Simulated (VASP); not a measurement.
Runs of VASP 6.6.1 on As. The structure is that of space group R-3m (No. 166), or close to it. The cells are those of the table. 

| level | potentials or basis | cell | k mesh | cutoff (eV) | smearing | grid for exact exchange (PRECFOCK) | second run | gap on the mesh (eV) | pressure (GPa) | largest force (eV/Å) |
| --- | --- | --- | --- | --- | --- | --- | --- | --- | --- | --- |
| PBE0 | VASP PAW PBE potentials, release 64 (As) | a = 4.185 Å, angles 54.2°, 2 atoms | 4 × 4 × 4 | 520 | fermi-dirac 0.05 eV | Normal | - | 1.14 | -2.6 | 0.45 |
| RPBE+D4 | VASP PAW PBE potentials, release 64 (As) | a = 3.926 Å, angles 57.1°, 2 atoms | 9 × 9 × 9 | 520 | fermi-dirac 0.05 eV | - | - | none | 0.3 | 0.05 |
| PBE | VASP PAW PBE potentials, release 64 (As) | a = 4.142 Å, angles 54.6°, 2 atoms | 7 × 7 × 7 | 520 | fermi-dirac 0.05 eV | - | - | 0.04 | 2.1 | (b) |
| PBEsol | VASP PAW PBE potentials, release 64 (As) | a = 4.014 Å, angles 56.2°, 2 atoms | 9 × 9 × 9 | 520 | fermi-dirac 0.05 eV | - | - | 0.09 | 0.4 | 0.06 |
| PBE | VASP PAW PBE potentials, release 64 (As) | a = 4.177 Å, angles 55.8°, 2 atoms | 7 × 7 × 7 | 520 | fermi-dirac 0.05 eV | - | - | (a) | -2.4 | 0.05 |
| PBE+D3(BJ) | VASP PAW PBE potentials, release 64 (As_d) | a = 4.015 Å, angles 56.2°, 2 atoms | 9 × 9 × 9 | 600 | fermi-dirac 0.05 eV | - | valence_matched | 0.09 | 0.1 | 0.01 |
| PBE | VASP PAW PBE potentials, release 64 (As_d) | a = 4.131 Å, angles 54.2°, 2 atoms | 9 × 9 × 9 | 600 | gaussian 0.026 eV | - | valence_matched | none | 3.8 | 0.45 |
| BLYP+D3(BJ) | VASP PAW PBE potentials, release 64 (As_d) | a = 4.081 Å, angles 55.5°, 2 atoms | 9 × 9 × 9 | 600 | fermi-dirac 0.05 eV | - | valence_matched | 0.10 | 0.2 | 0.03 |

Alike in all rows: task single point; no spin polarisation.

Estimate the missing entries.

(a) 0.19; (b) 0.34.

Caveats: some runs use coarse meshes; the PAW data sets were made with another functional, which shifts forces and pressure a little (some runs); pairwise dispersion overbinds metals, which lowers pressure and volume (some runs).

A k mesh can miss the band edges, and the runs leave out spin-orbit coupling on As.

A gap of «none» marks levels without a gap at the run's occupations.

The runs don't all hold the same shells in valence.

Wall time of the runs with 2 atoms in the input: PBE single point (3 runs), 6.6 to 44 s each; RPBE+D4 single point, 17 s; PBEsol single point, 18 s; PBE+D3(BJ) single point, 44 s; BLYP+D3(BJ) single point, 98 s; PBE0 single point, 4.1 min. They ran on one MPI rank of various AMD EPYC and Intel Xeon processors. Launch command: `mpirun -np 1 vasp_std > vasp.out`. This isn't a like-for-like benchmark. The hosts were shared with other jobs.
